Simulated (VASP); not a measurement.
Input of a VASP 6.6.1 run:

Contents of POSCAR:

```
AlRu
1.0
    2.9916000000      0.0000000000      0.0000000000
    0.0000000000      2.9916000000      0.0000000000
    0.0000000000      0.0000000000      2.9916000000
Al Ru
1 1
Direct
   -0.1418184479     -0.1418184479      0.0000000000
    0.5000000000      0.5000000000      0.5000000000
```

Contents of INCAR.step1:

```
PREC = Accurate
ENCUT = 520
ISMEAR = 0
SIGMA = 0.15
LREAL = F
LASPH = T
NELM = 60
NBANDS = 16
GGA = PE
ALGO = Normal
EDIFF = 1E-4
LWAVE = T
LCHARG = F
```

File INCAR.step2:

```
PREC = Accurate
ENCUT = 520
EDIFF = 1E-6
ISMEAR = 0
SIGMA = 0.15
LREAL = F
LASPH = T
NELM = 60
ALGO = Normal
ISIF = 2
LWAVE = F
LCHARG = T
METAGGA = R2SCAN
LMIXTAU = T
LELF = T
LVHAR = T
NBANDS = 16
ISTART = 1
```

The input KPOINTS:

```
regular mesh
0
Gamma
  16 16 16
```

Potentials or basis: VASP PAW PBE potentials, release 64 (Al, Ru_pv).

Run with:

```sh
$ cat potpaw_PBE.64/Al/POTCAR potpaw_PBE.64/Ru_pv/POTCAR > POTCAR
$ cp INCAR.step1 INCAR
$ mpirun -np 1 vasp_std > vasp.out
$ cp INCAR.step2 INCAR
$ mpirun -np 1 vasp_std > vasp.out
```

(1) Estimate the pressure.

(2) Predict the band gap on the k mesh.

(3) Estimate the largest force.

## Answers

(1) 28.1 GPa.

(2) zero (an odd number of electrons rules out a gap without spin polarisation).

(3) 6.985 eV/Å.

Caveat: the cell differs from its parent crystal (atom 1 (Al) moved by (-0.600, +0.000) A along [1 1 0] and z); the stress differs along the axes, from 20 to 45 GPa; the PAW data sets were made with another functional, which shifts forces and pressure a little.

Time and hardware: the r2SCAN single point behind this (2 atoms in its input) took 3.5 min (wall time) on one MPI rank of Intel Xeon 6975P-C (Granite Rapids). The host was shared with other jobs.
